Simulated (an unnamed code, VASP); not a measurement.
# Cd2Ru in VASP and in the unnamed code

```
Cd Ru
1.0
     4.67013    0.00000    0.00000
    -2.33507    4.04445    0.00000
     0.00000    0.00000    2.76619
Cd Ru
2 1
Direct
  0.33333 0.66667 0.50000
  0.66667 0.33333 0.50000
  0.00000 0.00000 0.00000
```

Alike in both runs: functional r2SCAN; k mesh 6 × 6 × 4; occupations gaussian, width 0.1 eV; no spin polarisation.

The unnamed code relaxed the structure, and its values are those at the end. VASP's run is a single point on that final structure, the one shown.

|  | VASP | unnamed code |
| --- | --- | --- |
| version | VASP 6.6.1 | unnamed code |
| potentials or method | VASP PAW PBE potentials, release 64 (Cd_sv_GW, Ru_sv) | scalar-relativistic, plane waves, PAW |
| plane-wave cutoff (eV) | 700 | 500 |
| valence electrons in the cell | 56 | 56 |

|  | VASP | unnamed code | unnamed code less VASP |
| --- | --- | --- | --- |
| gap on the k mesh at the Fermi level (eV) | none | none | - |
| pressure (GPa) | 0.2 | 0.2 | -0.03 |

VASP's potentials were made for PBE, not for r2SCAN. A gap of «none» marks a metal or a gap that the smearing closes.

The k mesh is coarse, so the values compare programs but aren't converged.

Cost of the runs:

- unnamed code: 53 s of wall time on 1 thread of an Intel Xeon Platinum 8488C (Sapphire Rapids), started by `dft run input.yaml --threads 1 --pin off --max-ram 2560MiB --backend cpu --events-out ev --progress --plain --runs-dir out`.

Each run was timed once on a host shared with other jobs, which can slow it. The unnamed code's time covers its whole relaxation, of 11 steps. The unnamed code was a development build. These times show the scale of the cost.
